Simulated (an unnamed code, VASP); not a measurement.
# One calculation of CdSe, two programs

```
Cd Se
1.0
     7.62469    0.00000    0.00000
     0.00000    7.62469    0.00000
     0.00000    0.00000    7.62469
Cd Se
6 6
Direct
  0.50000 0.00000 0.75000
  0.75000 0.50000 0.00000
  0.00000 0.75000 0.50000
  0.50000 0.00000 0.25000
  0.25000 0.50000 0.00000
  0.00000 0.25000 0.50000
  0.00000 0.50000 0.75000
  0.75000 0.00000 0.50000
  0.50000 0.75000 0.00000
  0.00000 0.50000 0.25000
  0.25000 0.00000 0.50000
  0.50000 0.25000 0.00000
```

Alike in both runs: functional PBE; k mesh 4 × 4 × 4; occupations gaussian, width 0.1 eV; no spin polarisation.

The unnamed code relaxed the structure, and its values are those at the end. VASP's run is a single point on that final structure, the one shown.

|  | VASP | unnamed code |
| --- | --- | --- |
| version | VASP 6.6.1 | unnamed code |
| potentials or method | VASP PAW PBE potentials, release 64 (Cd, Se) | scalar-relativistic, plane waves, PAW |
| plane-wave cutoff (eV) | 500 | 420 |
| valence electrons in the cell | 108 | 216 |

The unnamed code gave:

```
gap on the k mesh at the Fermi level (eV) : 0.64
least direct gap on the mesh (eV)         : 0.64
pressure (GPa)                            : -0.1
```

**Question.** What did VASP give for the same quantities?

**Answer.** gap on the k mesh at the Fermi level (eV): 0.64; least direct gap on the mesh (eV): 0.64; pressure (GPa): 0.1.

The functional is the same, so the differences come from potentials, cutoffs and numerics. VASP's potentials hold 108 valence electrons a cell and the unnamed code's 216, so a difference there can come from the potentials and not from the codes.

Cost of the runs:

- unnamed code: 156 s of wall time on 1 thread of an Arm Neoverse V1, started by `dft run input.yaml --threads 1 --pin off --max-ram 2560MiB --backend cpu --events-out ev --progress --plain --runs-dir out`.

Each time is that of a single run on a shared host, so it is rough. The unnamed code's time covers its whole relaxation, of 4 steps. The unnamed code was a development build.
